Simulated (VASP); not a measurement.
A run of VASP 6.6.1 is set up as follows.

Contents of INCAR:

```
SYSTEM = Al3S4I
PREC = Accurate
ENCUT = 520
EDIFF = 1E-6
ISMEAR = 0
SIGMA = 0.1
LREAL = .FALSE.
LASPH = .TRUE.
NELM = 80
ALGO = Normal
ISIF = 2
LWAVE = .FALSE.
LCHARG = .FALSE.
GGA = PE
NBANDS = 30
```

KPOINTS

```
Automatic mesh
0
G
  4 2 2
  0 0 0
```

Contents of POSCAR:

```
Al3S4I
1.0
   -3.7123174899     -0.0357224981      0.0034285379
    1.6360096363      7.5651930475     -0.0228253876
   -0.0038263416     -0.3962984409     -9.2126659013
Al S I
3 4 1
Direct
    0.0264694744      0.4223310214      0.8315933143
    0.6182401561      0.6215063402      0.5037047487
    0.0264625444      0.4224409018      0.1635479887
    0.9325664496      0.2144671579      0.9907320682
    0.5215673938      0.4116151033      0.6859675401
    0.1924721358      0.7827746057      0.5084486482
    0.5209851253      0.4104116817      0.3085290249
    0.1612367205      0.7144542179      0.0074766670
```

Potentials or basis: VASP PAW PBE potentials, release 64 (Al, S, I).

The run is started by

```sh
$ cat potpaw_PBE.64/Al/POTCAR potpaw_PBE.64/S/POTCAR potpaw_PBE.64/I/POTCAR > POTCAR
$ mpirun -np 1 vasp_std > vasp.out
```

Question: Predict the pressure.

Answer: 0.0 GPa.

Question: Predict the largest force.

Answer: 0.036 eV/Å.

Question: Predict the band gap on the k mesh.

Answer: 2.37 eV (least direct gap 2.45 eV).

Stress tensor (GPa, compression positive):
```
 0.10  0.01  0.00
 0.01 -0.07 -0.01
 0.00 -0.01 -0.11
```

Caveat: the k points lie up to 0.43 Å⁻¹ apart; spin-orbit coupling is left out, which moves the levels of the heavy elements. A k mesh can miss the band edges.

Cost: the PBE single point behind this (8 atoms in its input) took 61 s (wall time) on one MPI rank of Intel Xeon 6975P-C (Granite Rapids). The host was shared, so the time is rough.
